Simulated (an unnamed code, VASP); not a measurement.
**Ge in VASP and in the unnamed code**

```
Ge
1.0
     3.99622    0.00000    0.00000
    -1.99811    3.46083    0.00000
     0.00000    0.00000    6.59603
Ge
4
Direct
  0.66667 0.33333 0.06292
  0.33333 0.66667 0.56292
  0.66667 0.33333 0.43708
  0.33333 0.66667 0.93708
```

Alike in both runs: functional PBEsol; k mesh 12 × 12 × 6; occupations gaussian, width 0.1 eV; no spin polarisation.

The unnamed code relaxed the structure, and its values are those at the end. VASP's run is a single point on that final structure, the one shown.

```csv
,VASP,unnamed code
version,VASP 6.6.1,unnamed code
potentials or method,"VASP PAW PBE potentials, release 64 (Ge_d)","scalar-relativistic, plane waves, PAW"
plane-wave cutoff (eV),520,420
valence electrons in the cell,56,56
```

The unnamed code gave:

| Item | Value |
| --- | --- |
| gap on the k mesh at the Fermi level (eV) | none |
| pressure (GPa) | 0.0 |

Q: What did VASP give for the same quantities?

A: gap on the k mesh at the Fermi level (eV): none; pressure (GPa): -0.1.

VASP's potentials were made for PBE, not for PBEsol. A gap of «none» marks a metal or a gap that the smearing closes.

Cost of the runs:

|  | VASP | unnamed code |
| --- | --- | --- |
| wall time | not given | 33 s |
| run on | 1 core | 2 threads |
| processor | Intel Xeon Platinum 8488C (Sapphire Rapids) | Intel Xeon at 2.7 GHz |
| launch command | `mpirun -np 1 vasp_std > vasp.out` | `dft run input.yaml --threads 2 --pin off --max-ram 5120MiB --backend cpu --events-out ev --progress --plain --runs-dir out` |

Each time is that of a single run on a shared host, so it is rough. The unnamed code's time covers its whole relaxation, of 4 steps. The unnamed code was a development build.
